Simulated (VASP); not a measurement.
Write the native input for VASP 6.6.1 that does the following.

* Task: single point
* Functional: LDA
* Potentials or basis: VASP PAW LDA potentials, release 64 (Ru_pv, Nb_sv)
* Cutoff: 500 eV
* k mesh: 13 × 13 × 13
* Occupations: gaussian, width 0.05 eV
* Spin: no spin polarisation
* Dipole correction: no
* Further INCAR settings: ALGO = Normal; EDIFF = 1e-06; NBANDS = 20

The structure of NbRu lies in POSCAR:

```
NbRu
1.0
    3.1518361848      0.0000000000      0.0000000000
    0.0000000000      3.1518361848      0.0000000000
    0.0000000000      0.0000000000      3.1518361848
Ru Nb
1 1
Direct
    0.5000000000      0.5000000000      0.5000000000
    0.0000000000      0.0000000000      0.0000000000
```

One way to write it, as run:

INCAR

```
ALGO = Normal
EDIFF = 1E-6
ENCUT = 500
GGA = CA
GGA_COMPAT = False
ISIF = 2
ISMEAR = 0
LASPH = True
LCHARG = False
LREAL = False
LWAVE = False
NBANDS = 20
NELM = 120
PREC = Accurate
SIGMA = 0.05
```

KPOINTS

```
k-points
0
Gamma
  13 13 13
```

Potentials or basis: VASP PAW LDA potentials, release 64 (Ru_pv, Nb_sv).

Launch:

```bash
$ cat potpaw_LDA.64/Ru_pv/POTCAR potpaw_LDA.64/Nb_sv/POTCAR > POTCAR
$ mpirun -np 1 vasp_std > vasp.out
```

It gave:

The pressure is -7.5 GPa and the band gap on the k mesh is zero (an odd number of electrons rules out a gap without spin polarisation).

Caveat: the cell stands under tension.

It took 35 s on 1 thread of Intel Xeon 8481C, with other jobs on the host, peak memory 0.16 GiB.
